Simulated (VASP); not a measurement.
Set up this calculation in VASP 6.6.1, as the native input.

```yaml
Task: single point
Functional: PBE
Potentials_or_basis: VASP PAW PBE potentials, release 64 (N, Ga_d, Sb)
Cutoff: 600 eV
k_mesh: 6 × 6 × 4
Occupations: fermi-dirac, width 0.02 eV
Spin: no spin polarisation
Dipole_correction: no
Further_INCAR_settings: ALGO = Normal; EDIFF = 1e-06; NBANDS = 26
```

The structure of Ga2SbN lies in POSCAR:

```
Ga2SbN
1.0
    3.5796136431      0.0000000000      0.0000000000
    0.0000000000      3.5796136431      0.0000000000
    0.0000000000      0.0000000000      5.8943730354
N Ga Sb
1 2 1
Direct
    0.0000000000      0.0000000000      0.0000000000
    0.0000000000      0.5000000000      0.8374905269
    0.5000000000      0.0000000000      0.1625094731
    0.5000000000      0.5000000000      0.5000000000
```

These files were run (other wordings do the same):

INCAR

```
PREC = Accurate ; ENCUT = 600
EDIFF = 1E-6 ; ISMEAR = -1
SIGMA = 0.02 ; LREAL = F
LASPH = T ; NELM = 120
ALGO = Normal ; ISIF = 2
LWAVE = F ; LCHARG = F
GGA = PE ; NBANDS = 26
GGA_COMPAT = F
```

KPOINTS

```
regular mesh
0
Gamma
  6 6 4
```

Potentials or basis: VASP PAW PBE potentials, release 64 (N, Ga_d, Sb).

Run with:

```sh
$ cat potpaw_PBE.64/N/POTCAR potpaw_PBE.64/Ga_d/POTCAR potpaw_PBE.64/Sb/POTCAR > POTCAR
$ mpirun -np 1 vasp_std > vasp.out
```

It gave:

```
Pressure               : 3.0 GPa
Largest force          : 0.022 eV/Å
Band gap on the k mesh : zero (bands 18 and 19 overlap by 1.83 eV)
```

Caveat: spin-orbit coupling is left out, which moves the levels of the heavy elements.

Wall time 66 s on 1 thread of Intel(R) Xeon(R) Processor (Emerald Rapids), with other jobs on the host, peak memory 0.24 GiB.
